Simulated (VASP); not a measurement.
# KRb4Pt2C4 in VASP: single point with PBE

Aim: the single point of KRb4Pt2C4 with PBE.

Program: VASP 6.6.1. These are calculated values, not measurements. Logs are shortened: lines on timing, memory, paths and dates and some standing lists are left out, and cuts for length are marked.

## (1) The cell of the first run

The cell holds a slab with vacuum, 11 atoms: a = 5.406 Å, b = 5.406 Å, c = 21.941 Å, α = 90.00°, β = 90.00°, γ = 120.00°.

## (2) Single point, PBE

INCAR

```
PREC = Accurate ; ENCUT = 520
EDIFF = 1E-6 ; ISMEAR = -1
SIGMA = 0.1 ; LREAL = False
LASPH = True ; NELM = 120
ALGO = Normal ; ISIF = 2
LWAVE = False ; LCHARG = False
GGA = PE ; NBANDS = 60
GGA_COMPAT = False ; NELMDL = -8
```

KPOINTS

```
regular mesh
0
Gamma
  2 2 1
```

POSCAR

```
KRb4Pt2C4
1.0
    5.4058940000      0.0000000000      0.0000000000
   -2.7029470000      4.6816410000      0.0000000000
    0.0000000000      0.0000000000     21.9407010000
Rb Pt C K
4 2 4 1
Direct
    0.3333333000      0.6666667000      0.1121615000
    0.6630912437      0.3257748733      0.2077616290
    0.3258156105      0.6504258023      0.3371863816
    0.6566667545      0.3117562098      0.4350311224
    0.0000000000      0.0000000000      0.0455774000
   -0.0059677605     -0.0127760619      0.2790095679
   -0.0029123379     -0.0061836720      0.1882491454
   -0.0011911793     -0.0025244698      0.1300954888
   -0.0107451346     -0.0231616699      0.4275440135
   -0.0090302568     -0.0194083715      0.3693764080
    0.9883850445      0.9749933294      0.5593036886
```

Potentials or basis: VASP PAW PBE potentials, release 64 (Rb_sv, Pt_sv_GW, C, K_sv).

Started as:

```console
$ cat potpaw_PBE.64/Rb_sv/POTCAR potpaw_PBE.64/Pt_sv_GW/POTCAR potpaw_PBE.64/C/POTCAR potpaw_PBE.64/K_sv/POTCAR > POTCAR
$ mpirun -np 1 vasp_std > vasp.out
```

OUTCAR:

```text
PREC = Accurate
   ENCUT = 520
   EDIFF = 1E-6
   ISMEAR = -1
   LREAL = False
   LASPH = True
   NELM = 120
   ISIF = 2
   GGA = PE
   NELMDL = -8

 ion  position               nearest neighbor table
   1  0.333  0.667  0.112-   8 3.14   8 3.14   8 3.16   5 3.45   5 3.45   5 3.45   7 3.53   7 3.53
                             7 3.57   2 3.73   2 3.77   2 3.78   3 4.94
   2  0.663  0.326  0.208-   7 3.15   7 3.15   7 3.16   6 3.47   6 3.50   6 3.50   8 3.55   8 3.55
                             8 3.58   1 3.73   1 3.77   1 3.78   3 4.20   3 4.21   3 4.25   4 4.99
   3  0.326  0.650  0.337-  10 3.19  10 3.19  10 3.21   6 3.36   6 3.38   6 3.38   9 3.68   9 3.68
                             9 3.72   4 3.77   4 3.80   4 3.80   2 4.20   2 4.21   2 4.25   1 4.94
   4  0.657  0.312  0.435-   9 3.12   9 3.13   9 3.13  10 3.43  10 3.43  10 3.45   3 3.77   3 3.80
                             3 3.80  11 4.13  11 4.15  11 4.15   2 4.99
   5  0.000  0.000  0.046-   8 1.85   1 3.45   1 3.45   1 3.45
   6  0.994  0.987  0.279-  10 1.98   7 1.99   3 3.36   3 3.38   3 3.38   2 3.47   2 3.50   2 3.50

   7  0.997  0.994  0.188-   8 1.28   6 1.99   2 3.15   2 3.15   2 3.16   1 3.53   1 3.53   1 3.57

   8  0.999  0.997  0.130-   7 1.28   5 1.85   1 3.14   1 3.14   1 3.16   2 3.55   2 3.55   2 3.58

   9  0.989  0.977  0.428-  10 1.28  11 2.89   4 3.12   4 3.13   4 3.13   3 3.68   3 3.68   3 3.72

  10  0.991  0.981  0.369-   9 1.28   6 1.98   3 3.19   3 3.19   3 3.21   4 3.43   4 3.43   4 3.45

  11  0.988  0.975  0.559-   9 2.89   4 4.13   4 4.15   4 4.15

  LATTYP: Found a hexagonal cell.
 ALAT       =     5.4058940000
 C/A-ratio  =     4.0586628225

  Lattice vectors:

 A1 = (   5.4058940000,   0.0000000000,   0.0000000000)
 A2 = (  -2.7029470000,   4.6816410000,   0.0000000000)
 A3 = (   0.0000000000,   0.0000000000,  21.9407010000)

Analysis of symmetry for initial positions (statically):
=====================================================================
 Subroutine PRICEL returns:
 Original cell was already a primitive cell.

 Routine SETGRP: Setting up the symmetry group for a
 hexagonal supercell.

 Subroutine GETGRP returns: Found  1 space group operations
 (whereof  1 operations were pure point group operations)
 out of a pool of 24 trial point group operations.

The static configuration has the point symmetry C_1 .

Analysis of symmetry for dynamics (positions and initial velocities):
=====================================================================
 Subroutine PRICEL returns:
 Original cell was already a primitive cell.

 Routine SETGRP: Setting up the symmetry group for a
 hexagonal supercell.

 Subroutine GETGRP returns: Found  1 space group operations
 (whereof  1 operations were pure point group operations)
 out of a pool of 24 trial point group operations.

The dynamic configuration has the point symmetry C_1 .

 Subroutine INISYM returns: Found  1 space group operations
 (whereof  1 operations are pure point group operations),
 and found     1 'primitive' translations

----------------------------------------------------------------------------------------

                                     Primitive cell

  volume of cell :     555.2852

  direct lattice vectors                    reciprocal lattice vectors
     5.405894000  0.000000000  0.000000000     0.184983279  0.106800158  0.000000000
    -2.702947000  4.681641000  0.000000000     0.000000000  0.213600317  0.000000000
     0.000000000  0.000000000 21.940701000     0.000000000  0.000000000  0.045577395

  length of vectors
     5.405894000  5.405893537 21.940701000     0.213600298  0.213600317  0.045577395

  position of ions in fractional coordinates (direct lattice)
     0.333333300  0.666666700  0.112161500
     0.663091244  0.325774873  0.207761629
     0.325815611  0.650425802  0.337186382
     0.656666755  0.311756210  0.435031122
     0.000000000  0.000000000  0.045577400
     0.994032240  0.987223938  0.279009568
     0.997087662  0.993816328  0.188249145
     0.998808821  0.997475530  0.130095489
     0.989254865  0.976838330  0.427544013
     0.990969743  0.980591629  0.369376408
     0.988385044  0.974993329  0.559303689

  ion indices of the primitive-cell ions
   primitive index   ion index
                 1           1
                 2           2
                 3           3
                 4           4
                 5           5
                 6           6
                 7           7
                 8           8
                 9           9
                10          10
                11          11

----------------------------------------------------------------------------------------

 KPOINTS: regular mesh

Automatic generation of k-mesh.
 Grid dimensions read from file:
 generate k-points for:    2    2    1

 Generating k-lattice:

  Cartesian coordinates                     Fractional coordinates (reciprocal lattice)
     0.092491640  0.053400079  0.000000000     0.500000000  0.000000000  0.000000000
     0.000000000  0.106800158  0.000000000     0.000000000  0.500000000  0.000000000
     0.000000000  0.000000000  0.045577395     0.000000000  0.000000000  1.000000000

  Length of vectors
     0.106800149  0.106800158  0.045577395

  Shift w.r.t. Gamma in fractional coordinates (k-lattice)
     0.000000000  0.000000000  0.000000000

 Subroutine IBZKPT returns following result:
 ===========================================

 Found      4 irreducible k-points:

 Following reciprocal coordinates:
            Coordinates               Weight
  0.000000  0.000000  0.000000      1.000000
  0.500000 -0.000000  0.000000      1.000000
  0.000000  0.500000  0.000000      1.000000
  0.500000  0.500000  0.000000      1.000000
   k-points           NKPTS =      4   k-points in BZ     NKDIM =      4   number of bands    NBANDS=     60
   number of dos      NEDOS =    301   number of ions     NIONS =     11
   total plane-waves  NPLWV = 268800
   dimension x,y,z NGX =    40 NGY =   40 NGZ =  168
   dimension x,y,z NGXF=    80 NGYF=   80 NGZF=  336
   ions per type =               4   2   4   1
   NGX,Y,Z   is equivalent  to a cutoff of  12.30, 12.30, 12.73 a.u.
   NGXF,Y,Z  is equivalent  to a cutoff of  24.60, 24.60, 25.46 a.u.
 SYSTEM =  unknown system
   PREC   = accura    normal or accurate (medium, high low for compatibility)
   ISTART =      0    job   : 0-new  1-cont  2-samecut
   ICHARG =      2    charge: 1-file 2-atom 10-const
   ISPIN  =      1    spin polarized calculation?
   LNONCOLLINEAR =      F non collinear calculations
   LSORBIT =      F    spin-orbit coupling
   LASPH  =      T    aspherical Exc in radial PAW
   ENCUT  =  520.0 eV  38.22 Ry    6.18 a.u.  10.05 10.05 40.80*2*pi/ulx,y,z
   NELM   =    120;   NELMIN=  2; NELMDL= -8     # of ELM steps
   EDIFF  = 0.1E-05   stopping-criterion for ELM
   LREAL  =      F    real-space projection
   EDIFFG = 0.1E-04   stopping-criterion for IOM
   NSW    =      0    number of steps for IOM
   IBRION =     -1    ionic relax: 0-MD 1-quasi-New 2-CG
   NFREE  =      0    steps in history (QN), initial steepest desc. (CG)
   ISIF   =      2    stress and relaxation
   ISYM   =      2    0-nonsym 1-usesym 2-fastsym
   POTIM  = 0.5000    time-step for ionic-motion
   TEBEG  =    0.0;   TEEND  =   0.0 temperature during run
   PSTRESS=    0.0 pullay stress
   NELECT =      97.0000    total number of electrons
   NUPDOWN=      -1.0000    fix difference up-down
   EMIN   =  10.00;   EMAX   =-10.00  energy-range for DOS
   EFERMI =   0.00;   METHOD = LEGACY
   ISMEAR =    -1;   SIGMA  =   0.10  broadening in eV -4-tet -1-fermi 0-gaus
   EFERMI_NEDOS =   21; number of points for ismear=-14 and -15
   IALGO  =     38    algorithm
   IMIX   =      4    mixing-type and parameters
     AMIX     =   0.40;   BMIX     =  1.00
     AMIX_MAG =   1.60;   BMIX_MAG =  1.00
  volume/ion in A,a.u.               =      50.48       340.66
  Fermi-wavevector in a.u.,A,eV,Ry     =   0.915152  1.729387 11.394929  0.837504
  Thomas-Fermi vector in A             =   2.039861
   LORBIT       =      0    0 simple, 1 ext, 2 COOP (PROOUT), +10 PAW based schemes
   GGA     = PE    functional components
   LHFCALC =     F    Hartree Fock is set to
   AEXX    =    0.0000 exact exchange contribution
   IVDW    =     0    specifies the selected vdW correction
   LEPSILON=     F    determine dielectric tensor
   LRPA    =     F    only Hartree local field effects (RPA)
 non-spin polarized calculation
  energy-cutoff  :      520.00
  volume of cell :      555.29
 maximum number of plane-waves:     14956
   NGX = 21   NGY = 21   NGZ = 81

 number of electron      96.9999999 magnetization

 Free energy of the ion-electron system (eV)
  ---------------------------------------------------
  ext. energy  EPLUGINS =         0.00000000
  ---------------------------------------------------
  free energy    TOTEN  =       -51.30002159 eV

  energy without entropy =      -51.16287023  energy(sigma->0) =      -51.23144591

 E-fermi :   0.4487     XC(G=0):  -5.3091

 val. band max:       -0.8143922878   @ k =   0.0000   0.0000   0.0000
 cond. band min:       0.5764110665   @ k =   0.5000   0.5000   0.0000
 fundamental gap:      1.3908033543
 Fermi energy:         0.4486626335

 k-point     1 :       0.0000    0.0000    0.0000
  band No.  band energies     occupation
      1     -97.9293      2.00000
      2     -97.4347      2.00000
      3     -52.5176      2.00000
      4     -52.2993      2.00000
      5     -51.9272      2.00000
      6     -51.9262      2.00000
[... 52 lines left out ...]
     59       3.3473      0.00000
     60       3.4159      0.00000

 k-point     2 :       0.5000   -0.0000    0.0000
  band No.  band energies     occupation
      1     -97.9294      2.00000
      2     -97.4348      2.00000
      3     -52.5176      2.00000
      4     -52.2994      2.00000
      5     -51.9274      2.00000
      6     -51.9265      2.00000
[... 52 lines left out ...]
     59       3.5802      0.00000
     60       3.5931      0.00000

 k-point     3 :       0.0000    0.5000    0.0000
  band No.  band energies     occupation
      1     -97.9294      2.00000
      2     -97.4348      2.00000
      3     -52.5176      2.00000
      4     -52.2994      2.00000
      5     -51.9276      2.00000
      6     -51.9263      2.00000
[... 52 lines left out ...]
     59       3.5910      0.00000
     60       3.5965      0.00000

 k-point     4 :       0.5000    0.5000    0.0000
  band No.  band energies     occupation
      1     -97.9294      2.00000
      2     -97.4348      2.00000
      3     -52.5176      2.00000
      4     -52.2994      2.00000
      5     -51.9274      2.00000
      6     -51.9265      2.00000
[... 52 lines left out ...]
     59       3.5803      0.00000
     60       3.5924      0.00000

------------------------ aborting loop because EDIFF is reached ----------------------------------------

  FORCE on cell =-STRESS in cart. coord.  units (eV):
  Direction    XX          YY          ZZ          XY          YZ          ZX
  --------------------------------------------------------------------------------------
  -------------------------------------------------------------------------------------
  Total        0.6421851      0.7445006     -0.9957366      0.0022513      0.1114367     -0.0045364
  in kB        1.8529115      2.1481248     -2.8730219      0.0064958      0.3215310     -0.0130890
  external PRESSURE =       0.3760048 kB  Pullay stress =       0.0000000 kB

 VOLUME and BASIS-vectors are now :
 -----------------------------------------------------------------------------
  energy-cutoff  :      520.00
  volume of cell :      555.29
      direct lattice vectors                 reciprocal lattice vectors
     5.405894000  0.000000000  0.000000000     0.184983279  0.106800158  0.000000000
    -2.702947000  4.681641000  0.000000000     0.000000000  0.213600317  0.000000000
     0.000000000  0.000000000 21.940701000     0.000000000  0.000000000  0.045577395

 POSITION                                       TOTAL-FORCE (eV/Angst)
 -----------------------------------------------------------------------------------
     -0.00000      3.12109      2.46090         0.000723     -0.023725     -0.497962
      2.70405      1.52516      4.55844         0.000363      0.001575     -0.002921
      0.00326      3.04506      7.39811        -0.000601      0.001312      0.000284
      2.70721      1.45953      9.54489        -0.000106      0.000508      0.003063
      0.00000      0.00000      1.00000        -0.000242      0.006229      0.453040
      2.70522      4.62183      6.12167        -0.000016      0.001067     -0.022029
      2.70392      4.65269      4.13032         0.000143     -0.001973      0.050333
      2.70333      4.66982      2.85439         0.000012     -0.001773     -0.022702
      2.70746      4.57321      9.38062        -0.000025     -0.000890      0.073182
      2.70659      4.59078      8.10438        -0.000207      0.014473     -0.047036
      2.70775      4.56457     12.27151        -0.000045      0.003197      0.012748
 -----------------------------------------------------------------------------------
    total drift:                                0.000047     -0.000030      0.001751

  FREE ENERGIE OF THE ION-ELECTRON SYSTEM (eV)
  ---------------------------------------------------
  free  energy   TOTEN  =       -51.3000215936 eV

  energy  without entropy=      -51.1628702264  energy(sigma->0) =      -51.23144591
```

Wall time 12 min (1 thread of AMD EPYC 7R43 (Zen 3), shared host); peak memory 0.61 GiB.

What came out:

| Item | Value |
| --- | --- |
| Free energy | -51.3000 eV |
| Largest force | 0.499 eV/Å |
| Band gap on the k mesh | zero (an odd number of electrons rules out a gap without spin polarisation) |

Forces in eV/Å, atoms in the order of the input:
```
Rb   0.001 -0.024 -0.498
Rb   0.000  0.002 -0.003
Rb  -0.001  0.001  0.000
Rb   0.000  0.001  0.003
Pt   0.000  0.006  0.453
Pt   0.000  0.001 -0.022
C    0.000 -0.002  0.050
C    0.000 -0.002 -0.023
C    0.000 -0.001  0.073
C    0.000  0.014 -0.047
K    0.000  0.003  0.013
```

Caveat: the k points lie up to 0.67 Å⁻¹ apart, too coarse for converged energies and pressures of a metal; there is no dipole correction, which matters where the two faces differ; spin-orbit coupling is left out, which moves the levels of the heavy elements.

The gap in the log of VASP goes by the Fermi energy; the results here count the filled bands.